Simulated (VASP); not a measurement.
# Ti (I4/mmm) in VASP: a series of runs, part 2 of 3

VASP 6.6.1. Earlier steps stand in the parts before.

## Step 3: Single point, LDA (17.93 Å³/atom)

Contents of INCAR:

```
ALGO     = Fast           # electronic algorithm
EDIFF    = 1E-6           # SCF threshold, eV
ENCUT    = 520            # plane-wave cutoff, eV
GGA      = CA             # functional
ISIF     = 2              # what is computed and relaxed
ISMEAR   = 0              # smearing method
LASPH    = T              # aspherical terms in the spheres
LCHARG   = T              # write CHGCAR
LELF     = T              # ELF
LREAL    = F              # projectors in reciprocal space
LVHAR    = T            
LWAVE    = F              # write WAVECAR
NBANDS   = 12             # bands
NELM     = 60             # most SCF steps
PREC     = Accurate       # precision mode
SIGMA    = 0.15           # smearing width, eV
```

Contents of KPOINTS:

```
k-points
0
Gamma
  22 22 22
```

Contents of POSCAR:

```
Ti
1.0
    0.0000000000      1.9732954049      2.3028357375
    1.9732954049      0.0000000000      2.3028357375
    1.9732954049      1.9732954049      0.0000000000
Ti
1
Direct
    0.0000000000      0.0000000000      0.0000000000
```

Potentials or basis: VASP PAW LDA potentials, release 64 (Ti_sv).

Launch:

```bash
> cat potpaw_LDA.64/Ti_sv/POTCAR > POTCAR
> mpirun -np 1 vasp_std > vasp.out
```

OUTCAR:

```text
EDIFF = 1E-6
   ENCUT = 520
   GGA = CA
   ISIF = 2
   ISMEAR = 0
   LASPH = T
   LREAL = F
   NELM = 60
   PREC = Accurate

 ion  position               nearest neighbor table
   1  0.000  0.000  0.000-

  LATTYP: Found a body centered tetragonal cell.
 ALAT       =     2.7906611242
 C/A-ratio  =     1.6503872273

  Lattice vectors:

 A1 = (  -1.9732954049,   0.0000000000,   2.3028357375)
 A2 = (   1.9732954049,   0.0000000000,   2.3028357375)
 A3 = (   0.0000000000,   1.9732954049,  -2.3028357375)

Analysis of symmetry for initial positions (statically):
=====================================================================
 Subroutine PRICEL returns:
 Original cell was already a primitive cell.

 Routine SETGRP: Setting up the symmetry group for a
 body centered tetragonal supercell.

 Subroutine GETGRP returns: Found 16 space group operations
 (whereof 16 operations were pure point group operations)
 out of a pool of 16 trial point group operations.

The static configuration has the point symmetry D_4h.

Analysis of symmetry for dynamics (positions and initial velocities):
=====================================================================
 Subroutine PRICEL returns:
 Original cell was already a primitive cell.

 Routine SETGRP: Setting up the symmetry group for a
 body centered tetragonal supercell.

 Subroutine GETGRP returns: Found 16 space group operations
 (whereof 16 operations were pure point group operations)
 out of a pool of 16 trial point group operations.

The dynamic configuration has the point symmetry D_4h.

 Subroutine INISYM returns: Found 16 space group operations
 (whereof 16 operations are pure point group operations),
 and found     1 'primitive' translations

----------------------------------------------------------------------------------------

                                     Primitive cell

  volume of cell :      17.9340

  direct lattice vectors                    reciprocal lattice vectors
     0.000000000  1.973295405  2.302835738    -0.253383249  0.253383249  0.217123606
     1.973295405  0.000000000  2.302835738     0.253383249 -0.253383249  0.217123606
     1.973295405  1.973295405  0.000000000     0.253383249  0.253383249 -0.217123606

  length of vectors
     3.032646895  3.032646895  2.790661124     0.418985443  0.418985443  0.418985443

  position of ions in fractional coordinates (direct lattice)
     0.000000000  0.000000000  0.000000000

  ion indices of the primitive-cell ions
   primitive index   ion index
                 1           1

----------------------------------------------------------------------------------------

 KPOINTS: k-points

Automatic generation of k-mesh.
 Grid dimensions read from file:
 generate k-points for:   22   22   22

 Generating k-lattice:

  Cartesian coordinates                     Fractional coordinates (reciprocal lattice)
    -0.011517420  0.011517420  0.009869255     0.045454545  0.000000000  0.000000000
     0.011517420 -0.011517420  0.009869255     0.000000000  0.045454545  0.000000000
     0.011517420  0.011517420 -0.009869255     0.000000000  0.000000000  0.045454545

  Length of vectors
     0.019044793  0.019044793  0.019044793

  Shift w.r.t. Gamma in fractional coordinates (k-lattice)
     0.000000000  0.000000000  0.000000000

 Subroutine IBZKPT returns following result:
 ===========================================

 Found    834 irreducible k-points:

 Following reciprocal coordinates:
            Coordinates               Weight
  0.000000  0.000000  0.000000      1.000000
  0.045455 -0.000000  0.000000      8.000000
  0.090909 -0.000000  0.000000      8.000000
  0.136364  0.000000  0.000000      8.000000
  0.181818  0.000000  0.000000      8.000000
  0.227273  0.000000  0.000000      8.000000
[... 16 lines left out ...]
  0.500000  0.045455  0.000000      8.000000
 -0.454545  0.045455  0.000000      8.000000
 [... further k-points ...]
   k-points           NKPTS =    834   k-points in BZ     NKDIM =    834   number of bands    NBANDS=     12
   number of dos      NEDOS =    301   number of ions     NIONS =      1
   total plane-waves  NPLWV =  13824
   dimension x,y,z NGX =    24 NGY =   24 NGZ =   24
   dimension x,y,z NGXF=    48 NGYF=   48 NGZF=   48
   ions per type =               1
   NGX,Y,Z   is equivalent  to a cutoff of  13.16, 13.16, 14.30 a.u.
   NGXF,Y,Z  is equivalent  to a cutoff of  26.31, 26.31, 28.59 a.u.
 SYSTEM =  unknown system
   PREC   = accura    normal or accurate (medium, high low for compatibility)
   ISTART =      0    job   : 0-new  1-cont  2-samecut
   ICHARG =      2    charge: 1-file 2-atom 10-const
   ISPIN  =      1    spin polarized calculation?
   LNONCOLLINEAR =      F non collinear calculations
   LSORBIT =      F    spin-orbit coupling
   LASPH  =      T    aspherical Exc in radial PAW
   ENCUT  =  520.0 eV  38.22 Ry    6.18 a.u.   5.64  5.64  5.19*2*pi/ulx,y,z
   NELM   =     60;   NELMIN=  2; NELMDL= -5     # of ELM steps
   EDIFF  = 0.1E-05   stopping-criterion for ELM
   LREAL  =      F    real-space projection
   EDIFFG = 0.1E-04   stopping-criterion for IOM
   NSW    =      0    number of steps for IOM
   IBRION =     -1    ionic relax: 0-MD 1-quasi-New 2-CG
   NFREE  =      0    steps in history (QN), initial steepest desc. (CG)
   ISIF   =      2    stress and relaxation
   ISYM   =      2    0-nonsym 1-usesym 2-fastsym
   POTIM  = 0.5000    time-step for ionic-motion
   TEBEG  =    0.0;   TEEND  =   0.0 temperature during run
   PSTRESS=    0.0 pullay stress
   NELECT =      12.0000    total number of electrons
   NUPDOWN=      -1.0000    fix difference up-down
   EMIN   =  10.00;   EMAX   =-10.00  energy-range for DOS
   EFERMI =   0.00;   METHOD = LEGACY
   ISMEAR =     0;   SIGMA  =   0.15  broadening in eV -4-tet -1-fermi 0-gaus
   EFERMI_NEDOS =   21; number of points for ismear=-14 and -15
   IALGO  =     68    algorithm
   IMIX   =      4    mixing-type and parameters
     AMIX     =   0.40;   BMIX     =  1.00
     AMIX_MAG =   1.60;   BMIX_MAG =  1.00
  volume/ion in A,a.u.               =      17.93       121.02
  Fermi-wavevector in a.u.,A,eV,Ry     =   1.431890  2.705879 27.896130  2.050308
  Thomas-Fermi vector in A             =   2.551577
   LORBIT       =      0    0 simple, 1 ext, 2 COOP (PROOUT), +10 PAW based schemes
   GGA     = CA    functional components
   LHFCALC =     F    Hartree Fock is set to
   AEXX    =    0.0000 exact exchange contribution
   IVDW    =     0    specifies the selected vdW correction
   LEPSILON=     F    determine dielectric tensor
   LRPA    =     F    only Hartree local field effects (RPA)
 non-spin polarized calculation
 RMM-DIIS sequential band-by-band and
 Gauss-broadening in eV      SIGMA  =   0.15
  energy-cutoff  :      520.00
  volume of cell :       17.93
 maximum number of plane-waves:       500
   NGX = 11   NGY = 11   NGZ = 11

 number of electron      11.9999999 magnetization

 Free energy of the ion-electron system (eV)
  ---------------------------------------------------
  ext. energy  EPLUGINS =         0.00000000
  ---------------------------------------------------
  free energy    TOTEN  =        -8.41003275 eV

  energy without entropy =       -8.38506682  energy(sigma->0) =       -8.39754978

 E-fermi :   7.5789     XC(G=0): -11.6288

 val. band max:        7.5783824671   @ k =  -0.2727   0.2273   0.0000
 cond. band min:       7.5803519948   @ k =  -0.2273  -0.0000   0.2273
 fundamental gap:      0.0019695277
 Fermi energy:         7.5788790835

 k-point     1 :       0.0000    0.0000    0.0000
  band No.  band energies     occupation
      1     -48.4310      2.00000
      2     -24.7200      2.00000
      3     -24.6696      2.00000
      4     -24.6696      2.00000
      5       1.7162      2.00000
      6       7.6890      0.29910
      7       8.9817      0.00000
      8       8.9817      0.00000
      9       9.1469      0.00000
     10      10.6364      0.00000
     11      23.1766      0.00000
     12      24.9776      0.00000
[... 331 lines left out ...]
 k-point    24 :      -0.4545    0.0455    0.0000
  band No.  band energies     occupation
      1     -48.3107      2.00000
      2     -25.3371      2.00000
      3     -24.8416      2.00000
      4     -24.6861      2.00000
      5       5.1897      2.00000
      6       7.7585      0.09043
      7       8.2529      0.00000
      8       8.9974      0.00000
      9      10.8131      0.00000
     10      11.3513      0.00000
     11      15.6517      0.00000
     12      21.1532      0.00000

 [... further k-points ...]

------------------------ aborting loop because EDIFF is reached ----------------------------------------

  FORCE on cell =-STRESS in cart. coord.  units (eV):
  Direction    XX          YY          ZZ          XY          YZ          ZX
  --------------------------------------------------------------------------------------
  -------------------------------------------------------------------------------------
  Total       -1.1476506     -1.1476506     -1.6133815      0.0000000     -0.0000000      0.0000000
  in kB     -102.5281452   -102.5281452   -144.1353480      0.0000000     -0.0000000      0.0000000
  external PRESSURE =    -116.3972128 kB  Pullay stress =       0.0000000 kB

 VOLUME and BASIS-vectors are now :
 -----------------------------------------------------------------------------
  energy-cutoff  :      520.00
  volume of cell :       17.93
      direct lattice vectors                 reciprocal lattice vectors
     0.000000000  1.973295405  2.302835738    -0.253383249  0.253383249  0.217123606
     1.973295405  0.000000000  2.302835738     0.253383249 -0.253383249  0.217123606
     1.973295405  1.973295405  0.000000000     0.253383249  0.253383249 -0.217123606

 POSITION                                       TOTAL-FORCE (eV/Angst)
 -----------------------------------------------------------------------------------
      0.00000      0.00000      0.00000         0.000000     -0.000000      0.000000
 -----------------------------------------------------------------------------------
    total drift:                                0.000000      0.000000     -0.000000

  FREE ENERGIE OF THE ION-ELECTRON SYSTEM (eV)
  ---------------------------------------------------
  free  energy   TOTEN  =        -8.4100327457 eV

  energy  without entropy=       -8.3850668237  energy(sigma->0) =       -8.39754978
```

It took 2 min on 1 thread of Intel Xeon Platinum 8559C (Emerald Rapids), shared host; peak memory 0.27 GiB.

What came out:

| Item | Value |
| --- | --- |
| Free energy | -8.4100 eV |
| Pressure | -11.6 GPa |
| Band gap on the k mesh | zero (bands 6 and 7 overlap by 1.24 eV) |

Caveat: the cell stands under tension.

## Step 4: Single point, LDA (17.93 Å³/atom)

Contents of INCAR:

```
SYSTEM = Ti
  PREC = Accurate
  ENCUT = 520
  EDIFF = 1E-6
  ISMEAR = 0
  SIGMA = 0.15
  LREAL = .False.
  LASPH = .True.
  NELM = 100
  ALGO = Fast
  ISIF = 2
  LWAVE = .False.
  LCHARG = .False.
  GGA = CA
  NBANDS = 12
```

Contents of KPOINTS:

```
regular mesh
0
Gamma
  22 22 22
  0 0 0
```

Contents of POSCAR:

```
Ti
1.0
    0.0000000000      2.2443374417      1.7802084587
    2.2443374417      0.0000000000      1.7802084587
    2.2443374417      2.2443374417      0.0000000000
Ti
1
Direct
    0.0000000000      0.0000000000      0.0000000000
```

Launch:

```bash
> cat potpaw_LDA.64/Ti_sv/POTCAR > POTCAR
> mpirun -np 1 vasp_std > vasp.out
```

Wall time 2.2 min (1 thread of Intel Xeon Platinum 8559C (Emerald Rapids), shared host); peak memory 0.27 GiB.

The run converged. Its results:

```
Free energy            : -8.3969 eV
Pressure               : -11.7 GPa
Band gap on the k mesh : zero (bands 6 and 7 overlap by 1.50 eV)
```

Stress tensor (GPa, compression positive):
```
-12.43   0.00   0.00
  0.00 -12.43   0.00
  0.00   0.00 -10.38
```

Levels at points of the mesh, in eV from the Fermi level:
| k point | band 2 | band 3 | band 4 | band 5 | band 6 | band 7 | band 8 | band 9 | band 10 | band 11 |
| --- | --- | --- | --- | --- | --- | --- | --- | --- | --- | --- |
| (0.00, 0.00, 0.00) | -32.21 | -32.21 | -32.20 | -5.84 | 0.71 | 0.71 | 1.40 | 2.08 | 2.88 | 16.13 |
| (0.50, 0.00, 0.00) | -32.84 | -32.38 | -32.21 | -2.41 | -0.09 | 0.91 | 1.99 | 3.04 | 3.93 | 8.16 |
| (0.50, 0.50, 0.00) | -32.72 | -32.59 | -32.59 | -2.18 | -1.88 | 3.57 | 3.77 | 3.77 | 6.11 | 9.19 |
| (0.50, 0.00, 0.50) | -32.82 | -32.43 | -32.26 | -2.41 | -0.99 | 1.64 | 3.07 | 3.17 | 4.09 | 8.97 |

Caveat: the cell stands under tension.

(Continued in part 3 of 3.)
